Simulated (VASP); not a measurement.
# Be (P6_3/mmc) in VASP: settings compared

Aim: see how the results for Be move with the level of theory and the settings. Levels: PBE, LDA. Tasks: elastic constants, vibrations by perturbation theory.

Program: VASP 6.6.1. These are calculated values, not measurements. Logs are shortened: lines on timing, memory, paths and dates and some standing lists are left out, and cuts for length are marked.

**1. The cell of the first run**

It takes space group P6_3/mmc (No. 194, hexagonal). Conventional cell: a = 2.285 Å, b = 2.285 Å, c = 3.584 Å, α = 90.00°, β = 90.00°, γ = 120.00°. Be (site symmetry -6m2) has 12 Be at 2.23 to 2.29 Å within 2.9 Å.

**2. Elastic constants, PBE**

INCAR reads:

```
SYSTEM = Be
PREC     = Accurate       ! precision mode
ENCUT    = 600            ! plane-wave cutoff, eV
EDIFF    = 1E-8           ! SCF threshold, eV
ISMEAR   = 0              ! smearing method
SIGMA    = 0.05           ! smearing width, eV
LREAL    = .FALSE.        ! projectors in reciprocal space
LASPH    = .TRUE.         ! aspherical terms in the spheres
NELM     = 120            ! most SCF steps
ALGO     = Normal         ! electronic algorithm
ISIF     = 3              ! what is computed and relaxed
LWAVE    = .FALSE.        ! write WAVECAR
LCHARG   = .FALSE.        ! write CHGCAR
GGA      = PE             ! functional
NBANDS   = 9              ! bands
IBRION   = 6              ! ionic algorithm
NFREE    = 2            
POTIM    = 0.015          ! step
NSW      = 1              ! ionic steps
GGA_COMPAT= .FALSE.
```

KPOINTS reads:

```
Automatic mesh
0
G
  8 8 5
  0 0 0
```

POSCAR reads:

```
Be
1.0
    2.2853000000      0.0000000000      0.0000000000
   -1.1426500000      1.9791278553      0.0000000000
    0.0000000000      0.0000000000      3.5842000000
Be
2
Direct
    0.6666666667      0.3333333333      0.7500000000
    0.3333333333      0.6666666667      0.2500000000
```

Potentials or basis: VASP PAW PBE potentials, release 64 (Be).

On the command line:

```console
$ cat potpaw_PBE.64/Be/POTCAR > POTCAR
$ mpirun -np 1 vasp_std > vasp.out
```

OUTCAR:

```text
SYSTEM = Be
   PREC = Accurate
   ENCUT = 600
   EDIFF = 1E-8
   ISMEAR = 0
   LREAL = .FALSE.
   LASPH = .TRUE.
   NELM = 120
   ISIF = 3
   GGA = PE
   IBRION = 6
   NFREE = 2
   POTIM = 0.015
   NSW = 1

 ion  position               nearest neighbor table
   1  0.667  0.333  0.750-   2 2.23   2 2.23   2 2.23   2 2.23   2 2.23   2 2.23
   2  0.333  0.667  0.250-   1 2.23   1 2.23   1 2.23   1 2.23   1 2.23   1 2.23

  LATTYP: Found a hexagonal cell.
 ALAT       =     2.2853000000
 C/A-ratio  =     1.5683717674

  Lattice vectors:

 A1 = (   2.2853000000,   0.0000000000,   0.0000000000)
 A2 = (  -1.1426500000,   1.9791278553,   0.0000000000)
 A3 = (   0.0000000000,   0.0000000000,   3.5842000000)

Analysis of symmetry for initial positions (statically):
=====================================================================
 Subroutine PRICEL returns:
 Original cell was already a primitive cell.

 Routine SETGRP: Setting up the symmetry group for a
 hexagonal supercell.

 Subroutine GETGRP returns: Found 24 space group operations
 (whereof 12 operations were pure point group operations)
 out of a pool of 24 trial point group operations.

The static configuration has the point symmetry D_3d.
 The point group associated with its full space group is D_6h.

Analysis of symmetry for dynamics (positions and initial velocities):
=====================================================================
 Subroutine PRICEL returns:
 Original cell was already a primitive cell.

 Routine SETGRP: Setting up the symmetry group for a
 hexagonal supercell.

 Subroutine GETGRP returns: Found 24 space group operations
 (whereof 12 operations were pure point group operations)
 out of a pool of 24 trial point group operations.

The dynamic configuration has the point symmetry D_3d.
 The point group associated with its full space group is D_6h.

 Subroutine INISYM returns: Found 24 space group operations
 (whereof 12 operations are pure point group operations),
 and found     1 'primitive' translations

----------------------------------------------------------------------------------------

                                     Primitive cell

  volume of cell :      16.2110

  direct lattice vectors                    reciprocal lattice vectors
     2.285300000  0.000000000  0.000000000     0.437579311  0.252636533  0.000000000
    -1.142650000  1.979127855  0.000000000     0.000000000  0.505273066  0.000000000
     0.000000000  0.000000000  3.584200000     0.000000000  0.000000000  0.279002288

  length of vectors
     2.285300000  2.285300000  3.584200000     0.505273066  0.505273066  0.279002288

  position of ions in fractional coordinates (direct lattice)
     0.666666667  0.333333333  0.750000000
     0.333333333  0.666666667  0.250000000

  ion indices of the primitive-cell ions
   primitive index   ion index
                 1           1
                 2           2

----------------------------------------------------------------------------------------

 KPOINTS: Automatic mesh

Automatic generation of k-mesh.
 Grid dimensions read from file:
 generate k-points for:    8    8    5

 Generating k-lattice:

[... 109 lines left out ...]

  energy without entropy =       -7.51296999  energy(sigma->0) =       -7.51354173

------------------------ aborting loop because EDIFF is reached ----------------------------------------

  FORCE on cell =-STRESS in cart. coord.  units (eV):
  Direction    XX          YY          ZZ          XY          YZ          ZX
  --------------------------------------------------------------------------------------
  -------------------------------------------------------------------------------------
  Total       -0.3708770     -0.3708770     -0.0898363      0.0000000      0.0000000      0.0000000
  in kB      -36.6548313    -36.6548313     -8.8787726      0.0000000      0.0000000      0.0000000
  external PRESSURE =     -27.3961451 kB  Pullay stress =       0.0000000 kB
[... 89 lines left out ...]
  FREE ENERGIE OF THE ION-ELECTRON SYSTEM (eV)
  ---------------------------------------------------
  free  energy   TOTEN  =        -7.5165958999 eV

  energy  without entropy=       -7.5154615571  energy(sigma->0) =       -7.51602873

[... ionic steps 4 to 14 ...]

--------------------------------------- Ionic step       15  -------------------------------------------

 number of electron       4.0000000 magnetization

------------------------ aborting loop because EDIFF is reached ----------------------------------------
[... 67 lines left out ...]
--------------------------------------- Ionic step       17  -------------------------------------------

 number of electron       4.0000000 magnetization

 Free energy of the ion-electron system (eV)
  ---------------------------------------------------
  ext. energy  EPLUGINS =         0.00000000
  ---------------------------------------------------
  free energy    TOTEN  =        -7.51325759 eV

  energy without entropy =       -7.51211917  energy(sigma->0) =       -7.51268838

 E-fermi :   7.5219     XC(G=0): -10.5242

 val. band max:        6.4992815033   @ k =   0.2500   0.1250   0.0000
 cond. band min:       7.5229612823   @ k =   0.3750   0.2500   0.4000
 fundamental gap:      1.0236797790
 Fermi energy:         7.5219126456

 k-point     1 :       0.0000    0.0000    0.0000
  band No.  band energies     occupation
      1      -4.3922      2.00000
      2       2.5080      2.00000
      3       7.9153      0.00000
      4      22.4273      0.00000
      5      22.4273      0.00000
      6      25.2474      0.00000
      7      25.2474      0.00000
      8      27.4118      0.00000
      9      33.4647      0.00000
[... 265 lines left out ...]
 k-point    24 :       0.3750    0.0000    0.4000
  band No.  band energies     occupation
      1       0.9039      2.00000
      2       2.5169      2.00000
      3      10.0799      0.00000
      4      11.7292      0.00000
      5      18.1857      0.00000
      6      19.0894      0.00000
      7      20.1562      0.00000
      8      22.2794      0.00000
      9      26.1361      0.00000

 [... further k-points ...]

------------------------ aborting loop because EDIFF is reached ----------------------------------------

  FORCE on cell =-STRESS in cart. coord.  units (eV):
  Direction    XX          YY          ZZ          XY          YZ          ZX
  --------------------------------------------------------------------------------------
  -------------------------------------------------------------------------------------
  Total       -0.3697194     -0.3697194     -0.0864305      0.0000000      0.0000000      0.0000000
  in kB      -36.5404184    -36.5404184     -8.5421720      0.0000000      0.0000000      0.0000000
  external PRESSURE =     -27.2076696 kB  Pullay stress =       0.0000000 kB
[... 17 lines left out ...]
  FREE ENERGIE OF THE ION-ELECTRON SYSTEM (eV)
  ---------------------------------------------------
  free  energy   TOTEN  =        -7.5132575947 eV

  energy  without entropy=       -7.5121191651  energy(sigma->0) =       -7.51268838

 INTERNAL STRAIN TENSORS FROM STRAINED CELLS
 ============================================

 INTERNAL STRAIN TENSOR FOR ION    1 for displacements in x,y,z  (eV/Angst):
          X           Y           Z          XY          YZ          ZX
  --------------------------------------------------------------------------------
  x    -0.00000     0.00000    -0.00000     1.42928    -0.00000    -0.00000
  y     1.37423    -1.41211    -0.00000     0.00002     0.00002    -0.00002
  z    -0.00000     0.00000     0.00000     0.00000     0.03735     0.00000

 INTERNAL STRAIN TENSORS FROM DISPLACED ATOMS
 ============================================

 INTERNAL STRAIN TENSOR FOR ION    1 for displacements in x,y,z  (eV/Angst):
          X           Y           Z          XY          YZ          ZX
  --------------------------------------------------------------------------------
  x     0.00000     0.00000     0.00000     1.54054     0.00000     0.00000
  y     1.54054    -1.54054     0.00000     0.00000     0.00000     0.00000
  z     0.00000     0.00000    -0.00000     0.00000     0.00000     0.00000

 INTERNAL STRAIN TENSOR FOR ION    2 for displacements in x,y,z  (eV/Angst):
          X           Y           Z          XY          YZ          ZX
  --------------------------------------------------------------------------------
  x     0.00000     0.00000     0.00000    -1.54054     0.00000     0.00000
  y    -1.54054     1.54054     0.00000     0.00000     0.00000     0.00000
  z    -0.00000    -0.00000     0.00000     0.00000     0.00000     0.00000

 Eigenvectors and eigenvalues of the dynamical matrix
 ----------------------------------------------------

   1 f  =   20.314806 THz   127.641691 2PiTHz  677.628989 cm-1    84.015249 meV
             X         Y         Z           dx          dy          dz
      1.142650  0.659709  2.688150     0.000000   -0.000000    0.707107
     -0.000000  1.319419  0.896050     0.000000    0.000000   -0.707107
[... 21 lines left out ...]
   6 f/i=    0.000000 THz     0.000001 2PiTHz    0.000006 cm-1     0.000001 meV
             X         Y         Z           dx          dy          dz
      1.142650  0.659709  2.688150     0.081252   -0.330186    0.619980
     -0.000000  1.319419  0.896050     0.081252   -0.330186    0.619980

--------------------------------------------------------------------------------------------------------

 ELASTIC MODULI CONTR FROM IONIC RELAXATION (kBar)
 Direction    XX          YY          ZZ          XY          YZ          ZX
 --------------------------------------------------------------------------------
 XX         -85.5853     85.5853     -0.0000      0.0000      0.0000      0.0000
 YY          85.5853    -85.5853      0.0000      0.0000      0.0000      0.0000
 ZZ          -0.0000      0.0000     -0.0000      0.0000      0.0000      0.0000
 XY           0.0000      0.0000      0.0000    -85.5853      0.0000      0.0000
 YZ           0.0000      0.0000      0.0000      0.0000      0.0000      0.0000
 ZX           0.0000      0.0000      0.0000      0.0000      0.0000      0.0000
 --------------------------------------------------------------------------------

 TOTAL ELASTIC MODULI (kBar)
 Direction    XX          YY          ZZ          XY          YZ          ZX
 --------------------------------------------------------------------------------
 XX        2910.7599    -16.9971    391.1817      0.0000     -0.0000      0.0000
 YY         -16.9971   2910.7599    391.1817      0.0000     -0.0000      0.0000
 ZZ         391.1817    391.1817   3170.1211      0.0000     -0.0000      0.0000
 XY           0.0000      0.0000      0.0000   1463.8785     -0.0000      0.0000
 YZ          -0.0000     -0.0000     -0.0000     -0.0000   1009.5418      0.0000
 ZX           0.0000      0.0000      0.0000      0.0000      0.0000   1009.5418
 --------------------------------------------------------------------------------
```

Wall time 71 s (1 thread of Intel Xeon Platinum 8124M at 3.00GHz (Skylake/Cascade Lake), shared host); peak memory 0.16 GiB.

What came out:

```yaml
Voigt_bulk_modulus: 114 GPa
Highest_phonon_frequency_at_Γ: 678 cm⁻¹
```

Phonon frequencies in cm⁻¹ (negative: imaginary):
| q point | frequencies |
| --- | --- |
| (0.000, 0.000, 0.000) | 0 0 0 407 407 678 |

Elastic tensor in Voigt notation (GPa, in the Cartesian axes of the cell as first typed):
```
287  -5  37   0   0   0
 -5 287  37   0   0   0
 37  37 316   0   0   0
  0   0   0 101   0   0
  0   0   0   0 101   0
  0   0   0   0   0 146
```

Clamped-ion elastic tensor (GPa):
```
296 -14  37   0   0   0
-14 296  37   0   0   0
 37  37 316   0   0   0
  0   0   0 101   0   0
  0   0   0   0 101   0
  0   0   0   0   0 155
```

On the elastic constants: the pressures along x, y and z are −3.7, −3.7 and −0.89 GPa, from the first "in kB" line of OUTCAR. VASP's IBRION = 6 tables leave the pressure out of the nine constants of the upper-left block (C11, C12, …, C33). This is a convention, and it matters only for a stressed cell: the moduli and the test of stability need the slopes of stress against strain, which include it. So each of those nine had the mean of the pressures along its two axes added, and the others, such as C44, are unchanged. For a stress that isn't hydrostatic this is approximate, and the constants may still be off by about 2.8 GPa. That makes C11 287 GPa in place of 291, and the Voigt bulk modulus 114 GPa in place of 117. The table in the OUTCAR excerpt is as VASP printed it.

Caveat: the k points lie up to 0.40 Å⁻¹ apart; the cell is under stress, which shifts elastic constants.

**3. Vibrations by perturbation theory, LDA**

INCAR reads:

```
SYSTEM = Be
ALGO = Normal
EDIFF = 1E-8
ENCUT = 520
IBRION = 8
ISIF = 2
ISMEAR = 0
LASPH = .TRUE.
LCHARG = .TRUE.
LREAL = .FALSE.
LWAVE = .FALSE.
NELM = 60
NSW = 1
PREC = Accurate
SIGMA = 0.05
```

KPOINTS reads:

```
k-points
0
G
  10 10 6
  0 0 0
```

POSCAR is that of step 2.

Potentials or basis: VASP PAW LDA potentials, release 64 (Be).

On the command line:

```console
$ cat potpaw_LDA.64/Be/POTCAR > POTCAR
$ mpirun -np 1 vasp_std > vasp.out
```

OUTCAR:

```text
SYSTEM = Be
   EDIFF = 1E-8
   ENCUT = 520
   IBRION = 8
   ISIF = 2
   ISMEAR = 0
   LASPH = .TRUE.
   LREAL = .FALSE.
   NELM = 60
   NSW = 1
   PREC = Accurate

 ion  position               nearest neighbor table
   1  0.667  0.333  0.750-   2 2.23   2 2.23   2 2.23   2 2.23   2 2.23   2 2.23
   2  0.333  0.667  0.250-   1 2.23   1 2.23   1 2.23   1 2.23   1 2.23   1 2.23

  LATTYP: Found a hexagonal cell.
 ALAT       =     2.2853000000
 C/A-ratio  =     1.5683717674

[... 479 lines left out ...]
  1Z     0.000000   -0.000000   -6.882693   -0.000000    0.000000    6.882693
  2X     3.545777    0.000000    0.000000   -3.545777    0.000000    0.000000
  2Y     0.000000    3.545777    0.000000    0.000000   -3.545777    0.000000
  2Z    -0.000000    0.000000    6.882693    0.000000   -0.000000   -6.882693

 Eigenvectors and eigenvalues of the dynamical matrix
 ----------------------------------------------------

   1 f  =   19.320138 THz   121.392010 2PiTHz  644.450449 cm-1    79.901636 meV
             X         Y         Z           dx          dy          dz
      1.142650  0.659709  2.688150     0.000000   -0.000000   -0.707107
     -0.000000  1.319419  0.896050    -0.000000    0.000000    0.707107
[... 16 lines left out ...]
   5 f  =    0.000000 THz     0.000000 2PiTHz    0.000002 cm-1     0.000000 meV
             X         Y         Z           dx          dy          dz
      1.142650  0.659709  2.688150    -0.579244    0.405556   -0.000000
     -0.000000  1.319419  0.896050    -0.579244    0.405556    0.000000

   6 f/i=    0.000000 THz     0.000001 2PiTHz    0.000004 cm-1     0.000001 meV
             X         Y         Z           dx          dy          dz
      1.142650  0.659709  2.688150    -0.405556   -0.579244    0.000000
     -0.000000  1.319419  0.896050    -0.405556   -0.579244    0.000000

--------------------------------------------------------------------------------------------------------

 ELASTIC MODULI CONTR FROM IONIC RELAXATION (kBar)
 Direction    XX          YY          ZZ          XY          YZ          ZX
 --------------------------------------------------------------------------------
 XX        -120.5582    120.5582     -0.0000     -0.0000      0.0000      0.0000
 YY         120.5582   -120.5582      0.0000      0.0000      0.0000      0.0000
 ZZ          -0.0000      0.0000     -0.0000     -0.0000      0.0000      0.0000
 XY          -0.0000      0.0000     -0.0000   -120.5582      0.0000      0.0000
 YZ           0.0000      0.0000      0.0000      0.0000      0.0000      0.0000
 ZX           0.0000      0.0000      0.0000      0.0000      0.0000      0.0000
 --------------------------------------------------------------------------------
```

OSZICAR:

```text
N       E                     dE             d eps       ncg     rms          rms(c)
DAV:   1    -0.401526152228E+01   -0.40153E+01   -0.18359E+03   672   0.549E+02
DAV:   2    -0.838605435271E+01   -0.43708E+01   -0.42663E+01  1032   0.500E+01
DAV:   3    -0.841191329338E+01   -0.25859E-01   -0.24363E-01   834   0.399E+00
DAV:   4    -0.841193952402E+01   -0.26231E-04   -0.26227E-04   996   0.898E-02
[... 30 lines left out ...]
RMM:   6    -0.150110776549E-01   -0.11681E-04    0.10968E-05  1402   0.602E-04    0.917E-05
RMM:   7    -0.150119661150E-01   -0.88846E-06    0.71587E-07  1450   0.627E-05    0.114E-05
RMM:   8    -0.150120317265E-01   -0.65611E-07    0.34349E-08  1456   0.103E-05    0.993E-07
RMM:   9    -0.150120438838E-01   -0.12157E-07    0.12504E-08  1115   0.303E-06    0.252E-07
RMM:  10    -0.150120472348E-01   -0.33510E-08   -0.27274E-09   873   0.290E-06    0.456E-08
 Linear response finished
```

stdout:

```text
POSCAR found type information on POSCAR Be
 POSCAR found :  1 types and       2 ions
 scaLAPACK will be used
 LDA part: xc-table for (Slater(with rela. corr.)+CA(PZ))
 , standard interpolation
 POSCAR, INCAR and KPOINTS ok, starting setup
 FFT: planning ... GRIDC
 FFT: planning ... GRID_SOFT
 FFT: planning ... GRID
 WAVECAR not read
 entering main loop
 Linear response reoptimize wavefunctions to high precision
 Linear response DOF=           2
 Linear response progress:
 first order change of Fermi-energy   0.61707E-05
 force on displaced ion       1 direction 1 :  -3.546  -0.000   0.000
 Linear response progress:
 first order change of Fermi-energy   0.29515E-04
 force on displaced ion       1 direction 3 :   0.000  -0.000  -6.883
 Linear response finished
```

Run time: 17 s. Hardware: 1 thread of Intel Xeon Platinum 8488C (Sapphire Rapids), shared host; peak memory 0.15 GiB.

What came out:

```
Highest phonon frequency at Γ : 644 cm⁻¹
```

Phonon frequencies in cm⁻¹ (negative: imaginary):
```tsv
q point	frequencies
(0.000, 0.000, 0.000)	0 0 0 463 463 644
```

Caveat: the cell stands under pressure or tension, which shifts response properties.
